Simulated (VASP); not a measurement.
A run of VASP 6.6.1:

INCAR

```
PREC = Accurate ; ENCUT = 500
EDIFF = 1E-6 ; ISMEAR = 0
SIGMA = 0.02 ; LREAL = F
LASPH = T ; NELM = 120
ALGO = Normal ; ISIF = 2
LWAVE = F ; LCHARG = F
GGA = PE ; NBANDS = 16
GGA_COMPAT = F
```

File KPOINTS:

```
Automatic mesh
0
Gamma
  8 8 8
```

File POSCAR:

```
ZnSe
1.0
   -0.0236935292      2.8714371452      2.8951306744
    2.8714371452     -0.0236935292      2.8951306744
    2.8477436160      2.8477436160      0.0000000000
Zn Se
1 1
Direct
   -0.0012229009     -0.0012229009      0.0012229009
    0.2512229009      0.2512229009      0.2487770991
```

Potentials or basis: VASP PAW PBE potentials, release 64 (Zn, Se).

Launch:

```sh
$ cat potpaw_PBE.64/Zn/POTCAR potpaw_PBE.64/Se/POTCAR > POTCAR
$ mpirun -np 1 vasp_std > vasp.out
```

Hardware: 1 thread of AMD EPYC (Zen 4), on a shared host.

Estimate the wall time of this run.

Run time: 67 s on 1 thread of AMD EPYC (Zen 4), with other jobs on the host, peak memory 0.19 GiB. Counts: scf iterations 13, k points 95.
